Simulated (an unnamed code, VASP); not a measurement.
## SnO2: VASP beside the unnamed code

INCAR

```
SYSTEM = SnO2
PREC = Accurate
ENCUT = 520
EDIFF = 1E-6
ISMEAR = 0
SIGMA = 0.05
LREAL = .False.
LASPH = .True.
NELM = 60
ALGO = Normal
ISIF = 2
LWAVE = .False.
LCHARG = .True.
GGA = CA
LELF = .True.
LVHAR = .True.
NBANDS = 35
```

KPOINTS

```
Automatic mesh
0
Gamma
  6 6 8
  0 0 0
```

POSCAR

```
SnO2
1.0
    4.7207174017      0.0000000000      0.0000000000
    0.0000000000      4.7207174017      0.0000000000
    0.0000000000      0.0000000000      3.1887553105
Sn O
2 4
Direct
    0.0000000000      0.0000000000     -0.0395138503
    0.5000000000      0.5000000000      0.5395138503
    0.2523626180      0.3598504812      0.0229898081
    0.2476373820      0.8598504812      0.4770101919
    0.7476373820      0.6401495188      0.0229898081
    0.7523626180      0.1401495188      0.4770101919
```

Input for the unnamed code:

```yaml
crystal:
  lattice:
    - [4.7207174017, 0.0, 0.0]
    - [0.0, 4.7207174017, 0.0]
    - [0.0, 0.0, 3.1887553105]
  atoms:
    - { symbol: Sn, position: [0.0, 0.0, -0.0395138503] }
    - { symbol: Sn, position: [0.5, 0.5, 0.5395138503] }
    - { symbol: O, position: [0.252362618, 0.3598504812, 0.0229898081] }
    - { symbol: O, position: [0.247637382, 0.8598504812, 0.4770101919] }
    - { symbol: O, position: [0.747637382, 0.6401495188, 0.0229898081] }
    - { symbol: O, position: [0.752362618, 0.1401495188, 0.4770101919] }
basis:
  ecutwfc: 520.0
kpoints:
  mp_grid: { grid: [6, 6, 8] }
hamiltonian:
  xc: lda
  pseudopotentials: { kind: paw, paw: { folder: soft_1 } }
scf:
  occupations: { method: gaussian, width: 0.05 }
output:
  forces: true
  stress: true
  eigenvalues: true
```

Change from the starting cell: mode 4 frozen in at -0.359 Å and mode 5 at -0.126 Å (largest displacements).

Alike in both runs: task single point; functional LDA; k mesh 6 × 6 × 8; occupations gaussian, width 0.05 eV; no spin polarisation.

|  | VASP | unnamed code |
| --- | --- | --- |
| version | VASP 6.6.1 | unnamed code |
| potentials or method | VASP PAW LDA potentials, release 64 (Sn_d, O), cutoff 520 eV | scalar-relativistic, plane waves, PAW |
| valence electrons in the cell | 52 | 52 |

|  | VASP | unnamed code | unnamed code less VASP |
| --- | --- | --- | --- |
| gap on the k mesh at the Fermi level (eV) | 1.31 | 1.30 | -0.011 |
| least direct gap on the mesh (eV) | 1.40 | 1.39 | -0.017 |
| pressure (GPa) | -4.3 | -5.5 | -1.22 |
| traceless stress, the component that is largest in VASP (GPa) | 1.39 | 1.64 | +0.253 |
| rms of the force components (eV/Å) | 0.461 | 0.462 | +0.0004 |

LDA's correlation is that of Perdew and Zunger in VASP and of Perdew and Wang (1992) in the unnamed code. Atom by atom the forces differ by 0.025 eV/Å (rms over components).

Run times:

|  | VASP | unnamed code |
| --- | --- | --- |
| wall time | not given | 20 s |
| run on | 1 core | 2 threads |
| processor | AMD EPYC 7R13 | Arm Neoverse N1 |
| launch command | `mpirun -np 1 vasp_std > vasp.out` | `dft run input.yaml --threads 2 --pin off --max-ram 4096MiB --backend cpu --events-out ev --progress --plain --runs-dir out` |

Each run was timed once on a shared host, so it is rough. A time includes anything else that the run computed. The unnamed code was a development build. These times show the scale of the cost.
